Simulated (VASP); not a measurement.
# Al2Cu in VASP: a series of runs

The runs below take Al2Cu through single point, with PBEsol.

Program: VASP 6.6.1. These are calculated values, not measurements. Logs are shortened: lines on timing, memory, paths and dates and some standing lists are left out, and cuts for length are marked.

**1. The cell of the first run**

The cell holds a disordered packing, 9 atoms: a = 6.078 Å, b = 4.707 Å, c = 4.739 Å, α = 101.13°, β = 96.68°, γ = 74.78°.

**2. Single point, PBEsol**

Input file INCAR:

```
SYSTEM = Al2Cu
  PREC = Accurate
  ENCUT = 520
  EDIFF = 1E-6
  ISMEAR = 0
  SIGMA = 0.1
  LREAL = .FALSE.
  LASPH = .TRUE.
  NELM = 100
  ALGO = Normal
  ISIF = 2
  LWAVE = .FALSE.
  LCHARG = .FALSE.
  GGA = PS
  NBANDS = 36
  ISYM = 0
```

Input file KPOINTS:

```
regular mesh
0
G
  4 5 5
  0 0 0
```

Input file POSCAR:

```
Al2Cu
1.0
    6.0294939349      0.6790786445     -0.3609621109
    0.6949399224      4.6296313580     -0.4853747149
   -0.2281991956     -0.4012136603      4.7167756352
Al Cu
6 3
Direct
    0.4285056897      0.5781514316      0.6032586852
    0.1886156002      0.1487399712      0.5390826750
    0.6464746596      0.0509274392      0.7506612949
    0.5307853205      0.8079650355      0.1715114567
    0.9706482560      0.6759622224      0.3916735042
    0.0863362005      0.9189266520      0.9708282208
    0.3085634858      0.3634445812      0.0711692246
    0.8585383995      0.4862664506      0.8442770995
    0.7585802777      0.2406278017      0.2980576039
```

Potentials or basis: VASP PAW PBE potentials, release 64 (Al, Cu).

On the command line:

```sh
$ cat potpaw_PBE.64/Al/POTCAR potpaw_PBE.64/Cu/POTCAR > POTCAR
$ mpirun -np 1 vasp_std > vasp.out
```

OUTCAR:

```text
SYSTEM = Al2Cu
   PREC = Accurate
   ENCUT = 520
   EDIFF = 1E-6
   ISMEAR = 0
   LREAL = .FALSE.
   LASPH = .TRUE.
   NELM = 100
   ISIF = 2
   GGA = PS
   ISYM = 0

 ion  position               nearest neighbor table
   1  0.429  0.578  0.603-   9 2.60   7 2.62   3 2.67   8 2.69   4 2.69   2 2.74   2 2.75   4 2.77
                             5 2.80   3 2.82   6 2.82   7 2.85
   2  0.189  0.149  0.539-   8 2.60   7 2.62   5 2.67   9 2.69   6 2.69   1 2.74   1 2.75   6 2.77
                             3 2.80   5 2.82   4 2.82   7 2.85
   3  0.646  0.051  0.751-   8 2.64   7 2.64   9 2.65   1 2.67   9 2.69   6 2.71   4 2.72   8 2.73
                             5 2.77   2 2.80   1 2.82   4 2.85
   4  0.531  0.808  0.172-   8 2.63   9 2.69   1 2.69   6 2.71   5 2.71   7 2.71   7 2.72   3 2.72
                             1 2.77   9 2.81   2 2.82   3 2.85
   5  0.971  0.676  0.392-   9 2.64   7 2.64   8 2.65   2 2.67   8 2.69   4 2.71   6 2.72   9 2.73
                             3 2.77   1 2.80   2 2.82   6 2.85
   6  0.086  0.919  0.971-   9 2.63   8 2.69   2 2.69   4 2.71   3 2.71   7 2.71   7 2.72   5 2.72
                             2 2.77   8 2.81   1 2.82   5 2.85
   7  0.309  0.363  0.071-   2 2.62   1 2.62   3 2.64   5 2.64   4 2.71   6 2.71   4 2.72   6 2.72
                             9 2.77   8 2.77   1 2.85   2 2.85
   8  0.859  0.486  0.844-   2 2.60   4 2.63   3 2.64   5 2.65   1 2.69   6 2.69   9 2.69   5 2.69
                             3 2.73   7 2.77   6 2.81
   9  0.759  0.241  0.298-   1 2.60   6 2.63   5 2.64   3 2.65   2 2.69   4 2.69   8 2.69   3 2.69
                             5 2.73   7 2.77   4 2.81

IMPORTANT INFORMATION: All symmetrisations will be switched off!
NOSYMM: (Re-)initialisation of all symmetry stuff for point group C_1.

----------------------------------------------------------------------------------------

                                     Primitive cell

  volume of cell :     128.0600

  direct lattice vectors                    reciprocal lattice vectors
     6.029493935  0.679078644 -0.360962111     0.169000352 -0.024731472  0.006072610
     0.694939922  4.629631358 -0.485374715    -0.023881286  0.221438294  0.017680378
    -0.228199196 -0.401213660  4.716775635     0.010475663  0.020894236  0.214293337

  length of vectors
     6.078341761  4.706592889  4.739305821     0.170908283  0.223422983  0.215564243

  position of ions in fractional coordinates (direct lattice)
     0.428505690  0.578151432  0.603258685
     0.188615600  0.148739971  0.539082675
     0.646474660  0.050927439  0.750661295
     0.530785321  0.807965035  0.171511457
     0.970648256  0.675962222  0.391673504
     0.086336200  0.918926652  0.970828221
     0.308563486  0.363444581  0.071169225
     0.858538399  0.486266451  0.844277099
     0.758580278  0.240627802  0.298057604

  ion indices of the primitive-cell ions
   primitive index   ion index
                 1           1
                 2           2
                 3           3
                 4           4
                 5           5
                 6           6
                 7           7
                 8           8
                 9           9

----------------------------------------------------------------------------------------

 KPOINTS: regular mesh

Automatic generation of k-mesh.
 Grid dimensions read from file:
 generate k-points for:    4    5    5

 Generating k-lattice:

  Cartesian coordinates                     Fractional coordinates (reciprocal lattice)
     0.042250088 -0.006182868  0.001518153     0.250000000  0.000000000  0.000000000
    -0.004776257  0.044287659  0.003536076     0.000000000  0.200000000 -0.000000000
     0.002095133  0.004178847  0.042858667    -0.000000000  0.000000000  0.200000000

  Length of vectors
     0.042727071  0.044684597  0.043112849

  Shift w.r.t. Gamma in fractional coordinates (k-lattice)
     0.000000000  0.000000000  0.000000000

 Subroutine IBZKPT returns following result:
 ===========================================

 Found     51 irreducible k-points:

 Following reciprocal coordinates:
            Coordinates               Weight
  0.000000  0.000000  0.000000      1.000000
  0.250000  0.000000  0.000000      2.000000
  0.500000  0.000000  0.000000      1.000000
  0.000000  0.200000  0.000000      2.000000
  0.250000  0.200000  0.000000      2.000000
  0.500000  0.200000  0.000000      2.000000
[... 16 lines left out ...]
 -0.250000  0.400000  0.200000      2.000000
 -0.000000 -0.400000  0.200000      2.000000
 [... further k-points ...]
   k-points           NKPTS =     51   k-points in BZ     NKDIM =     51   number of bands    NBANDS=     36
   number of dos      NEDOS =    301   number of ions     NIONS =      9
   total plane-waves  NPLWV =  62208
   dimension x,y,z NGX =    48 NGY =   36 NGZ =   36
   dimension x,y,z NGXF=    96 NGYF=   72 NGZF=   72
   ions per type =               6   3
   NGX,Y,Z   is equivalent  to a cutoff of  13.13, 12.72, 12.63 a.u.
   NGXF,Y,Z  is equivalent  to a cutoff of  26.26, 25.43, 25.26 a.u.
 SYSTEM =  Al2Cu
   PREC   = accura    normal or accurate (medium, high low for compatibility)
   ISTART =      0    job   : 0-new  1-cont  2-samecut
   ICHARG =      2    charge: 1-file 2-atom 10-const
   ISPIN  =      1    spin polarized calculation?
   LNONCOLLINEAR =      F non collinear calculations
   LSORBIT =      F    spin-orbit coupling
   LASPH  =      T    aspherical Exc in radial PAW
   ENCUT  =  520.0 eV  38.22 Ry    6.18 a.u.  11.30  8.75  8.81*2*pi/ulx,y,z
   NELM   =    100;   NELMIN=  2; NELMDL= -5     # of ELM steps
   EDIFF  = 0.1E-05   stopping-criterion for ELM
   LREAL  =      F    real-space projection
   EDIFFG = 0.1E-04   stopping-criterion for IOM
   NSW    =      0    number of steps for IOM
   IBRION =     -1    ionic relax: 0-MD 1-quasi-New 2-CG
   NFREE  =      0    steps in history (QN), initial steepest desc. (CG)
   ISIF   =      2    stress and relaxation
   ISYM   =      0    0-nonsym 1-usesym 2-fastsym
   POTIM  = 0.5000    time-step for ionic-motion
   TEBEG  =    0.0;   TEEND  =   0.0 temperature during run
   PSTRESS=    0.0 pullay stress
   NELECT =      51.0000    total number of electrons
   NUPDOWN=      -1.0000    fix difference up-down
   EMIN   =  10.00;   EMAX   =-10.00  energy-range for DOS
   EFERMI =   0.00;   METHOD = LEGACY
   ISMEAR =     0;   SIGMA  =   0.10  broadening in eV -4-tet -1-fermi 0-gaus
   EFERMI_NEDOS =   21; number of points for ismear=-14 and -15
   IALGO  =     38    algorithm
   IMIX   =      4    mixing-type and parameters
     AMIX     =   0.40;   BMIX     =  1.00
     AMIX_MAG =   1.60;   BMIX_MAG =  1.00
  volume/ion in A,a.u.               =      14.23        96.02
  Fermi-wavevector in a.u.,A,eV,Ry     =   1.204464  2.276106 19.738414  1.450732
  Thomas-Fermi vector in A             =   2.340188
   LORBIT       =      0    0 simple, 1 ext, 2 COOP (PROOUT), +10 PAW based schemes
   GGA     = PS    functional components
   LHFCALC =     F    Hartree Fock is set to
   AEXX    =    0.0000 exact exchange contribution
   IVDW    =     0    specifies the selected vdW correction
   LEPSILON=     F    determine dielectric tensor
   LRPA    =     F    only Hartree local field effects (RPA)
 non-spin polarized calculation
 Gauss-broadening in eV      SIGMA  =   0.10
  energy-cutoff  :      520.00
  volume of cell :      128.06
 maximum number of plane-waves:      3464
 NGX is ok and might be reduce to    48

 number of electron      51.0000009 magnetization

 Free energy of the ion-electron system (eV)
  ---------------------------------------------------
  ext. energy  EPLUGINS =         0.00000000
  ---------------------------------------------------
  free energy    TOTEN  =       -38.14183170 eV

  energy without entropy =      -38.12813046  energy(sigma->0) =      -38.13498108

 E-fermi :   8.4302     XC(G=0): -11.1696

 val. band max:        8.4271417568   @ k =   0.2500  -0.4000   0.4000
 cond. band min:       8.4634928651   @ k =   0.0000   0.0000   0.0000
 fundamental gap:      0.0363511084
 Fermi energy:         8.4301676780

 k-point     1 :       0.0000    0.0000    0.0000
  band No.  band energies     occupation
      1      -2.7536      2.00000
      2       1.3856      2.00000
      3       1.4200      2.00000
      4       2.9943      2.00000
      5       3.1215      2.00000
      6       3.8307      2.00000
[... 28 lines left out ...]
     35      13.5375      0.00000
     36      14.2795      0.00000

 k-point     2 :       0.2500    0.0000    0.0000
  band No.  band energies     occupation
      1      -2.4823      2.00000
      2      -0.3437      2.00000
      3       2.8468      2.00000
      4       3.1335      2.00000
      5       3.4452      2.00000
      6       3.7514      2.00000
[... 28 lines left out ...]
     35      13.2851      0.00000
     36      14.0307      0.00000

 k-point     3 :       0.5000    0.0000    0.0000
  band No.  band energies     occupation
      1      -1.7662      2.00000
      2      -1.5683      2.00000
      3       2.7753      2.00000
      4       3.4243      2.00000
      5       3.7119      2.00000
      6       3.8920      2.00000
[... 28 lines left out ...]
     35      13.0663      0.00000
     36      13.9646      0.00000

 k-point     4 :       0.0000    0.2000    0.0000
  band No.  band energies     occupation
      1      -2.4583      2.00000
      2       1.1784      2.00000
      3       1.7586      2.00000
      4       2.0706      2.00000
      5       2.9416      2.00000
      6       3.5699      2.00000
[... 28 lines left out ...]
     35      13.4725      0.00000
     36      13.8541      0.00000

 k-point     5 :       0.2500    0.2000    0.0000
  band No.  band energies     occupation
      1      -2.3261      2.00000
      2       0.3036      2.00000
      3       2.2451      2.00000
      4       2.4850      2.00000
      5       3.0500      2.00000
      6       3.3049      2.00000
[... 655 lines left out ...]
 k-point    22 :       0.5000    0.4000    0.2000
  band No.  band energies     occupation
      1      -0.5652      2.00000
      2      -0.1387      2.00000
      3       0.5737      2.00000
      4       1.7434      2.00000
      5       2.0619      2.00000
      6       3.2053      2.00000
[... 28 lines left out ...]
     35      13.3749      0.00000
     36      14.0501      0.00000

 k-point    23 :      -0.2500    0.4000    0.2000
  band No.  band energies     occupation
      1      -0.7761      2.00000
      2      -0.1347      2.00000
      3       0.5133      2.00000
      4       2.3578      2.00000
      5       2.7716      2.00000
      6       2.9992      2.00000
[... 28 lines left out ...]
     35      13.0549      0.00000
     36      13.2214      0.00000

 k-point    24 :      -0.0000   -0.4000    0.2000
  band No.  band energies     occupation
      1      -1.5142      2.00000
      2       0.4599      2.00000
      3       1.3919      2.00000
      4       2.5390      2.00000
      5       2.5571      2.00000
      6       3.3824      2.00000
[... 28 lines left out ...]
     35      14.3058      0.00000
     36      15.1268      0.00000

 [... further k-points ...]

------------------------ aborting loop because EDIFF is reached ----------------------------------------

  FORCE on cell =-STRESS in cart. coord.  units (eV):
  Direction    XX          YY          ZZ          XY          YZ          ZX
  --------------------------------------------------------------------------------------
  -------------------------------------------------------------------------------------
  Total        0.2034932      0.2515137      0.3716425     -0.1014287      0.0212512      0.0014785
  in kB        2.5459317      3.1467234      4.6496711     -1.2689887      0.2658774      0.0184982
  external PRESSURE =       3.4474421 kB  Pullay stress =       0.0000000 kB

 VOLUME and BASIS-vectors are now :
 -----------------------------------------------------------------------------
  energy-cutoff  :      520.00
  volume of cell :      128.06
      direct lattice vectors                 reciprocal lattice vectors
     6.029493935  0.679078644 -0.360962111     0.169000352 -0.024731472  0.006072610
     0.694939922  4.629631358 -0.485374715    -0.023881286  0.221438294  0.017680378
    -0.228199196 -0.401213660  4.716775635     0.010475663  0.020894236  0.214293337

 POSITION                                       TOTAL-FORCE (eV/Angst)
 -----------------------------------------------------------------------------------
      2.84779      2.72558      2.41014         0.001073      0.007713      0.010453
      1.11760      0.60041      2.40245        -0.001193     -0.007425     -0.010466
      3.76201      0.37361      3.28263         0.006514     -0.013093     -0.006319
      3.72272      4.03221      0.22522         0.008098      0.001606      0.009319
      6.23289      3.63146      1.16897        -0.006608      0.013348      0.006389
      0.93762      3.92341      4.10199        -0.008192     -0.001325     -0.009312
      2.09681      1.86360      0.04790        -0.000087     -0.000552      0.000403
      5.32181      2.49551      3.43634         0.001895      0.000202      0.000693
      4.67306      1.50957      1.01526        -0.001501     -0.000474     -0.001162
 -----------------------------------------------------------------------------------
    total drift:                                0.000451     -0.001224     -0.000148

  FREE ENERGIE OF THE ION-ELECTRON SYSTEM (eV)
  ---------------------------------------------------
  free  energy   TOTEN  =       -38.1418317049 eV

  energy  without entropy=      -38.1281304566  energy(sigma->0) =      -38.13498108
```

It took 3.3 min on 1 thread of AMD EPYC 9R45 (Zen 5), shared host; peak memory 0.31 GiB.

Results:

* Free energy: -38.1418 eV
* Pressure: 0.3 GPa
* Largest force: 0.016 eV/Å
* Band gap on the k mesh: zero (an odd number of electrons rules out a gap without spin polarisation)

Forces on the atoms (eV/Å):
```
Al   0.001  0.008  0.010
Al  -0.001 -0.007 -0.010
Al   0.007 -0.013 -0.006
Al   0.008  0.002  0.009
Al  -0.007  0.013  0.006
Al  -0.008 -0.001 -0.009
Cu   0.000 -0.001  0.000
Cu   0.002  0.000  0.001
Cu  -0.002  0.000 -0.001
```

Caveat: the PAW data sets were made with another functional, which shifts forces and pressure a little.

(Continued in part 2 of 2.)

The gap in the log of VASP goes by the Fermi energy; the results here count the filled bands.